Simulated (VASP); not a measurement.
Wanted: the native input for a VASP 6.6.1 run.

```yaml
Task: single point
Functional: LDA
Potentials_or_basis: VASP PAW LDA potentials, release 64 (P)
Cutoff: 520 eV
k_mesh: 19 × 19 × 10
Occupations: fermi-dirac, width 0.02 eV
Spin: no spin polarisation
Dipole_correction: no
Further_INCAR_settings: ALGO = Normal; EDIFF = 1e-06; NBANDS = 12
```

The structure of P lies in POSCAR:

```
P
1.0
    2.6746175390      0.0000000000      0.0000000000
   -1.3373087695      2.3162867342      0.0000000000
    0.0000000000      0.0000000000      4.4670992183
P
2
Direct
    0.3333333333      0.6666666667      0.2500000000
    0.6666666667      0.3333333333      0.7500000000
```

This isn't the form of P at room conditions, which is orthorhombic.

The input as run:

INCAR

```
ALGO     = Normal         # electronic algorithm
EDIFF    = 1E-6           # SCF threshold, eV
ENCUT    = 520            # plane-wave cutoff, eV
ISIF     = 2              # what is computed and relaxed
ISMEAR   = -1             # smearing method
LASPH    = True           # aspherical terms in the spheres
LCHARG   = False          # write CHGCAR
LREAL    = False          # projectors in reciprocal space
LWAVE    = False          # write WAVECAR
NBANDS   = 12             # bands
NELM     = 80             # most SCF steps
PREC     = Accurate       # precision mode
SIGMA    = 0.02           # smearing width, eV
```

KPOINTS

```
k-points
0
Gamma
  19 19 10
```

Potentials or basis: VASP PAW LDA potentials, release 64 (P).

Launch:

```bash
$ cat potpaw_LDA.64/P/POTCAR > POTCAR
$ mpirun -np 1 vasp_std > vasp.out
```

Results of the run:

| Property | Result |
| --- | --- |
| Pressure | -0.2 GPa |
| Band gap on the k mesh | zero (bands 5 and 6 overlap by 11.01 eV) |

It took 36 s on 1 thread of Intel(R) Xeon(R) Processor (Emerald Rapids), on a shared host, peak memory 0.17 GiB.
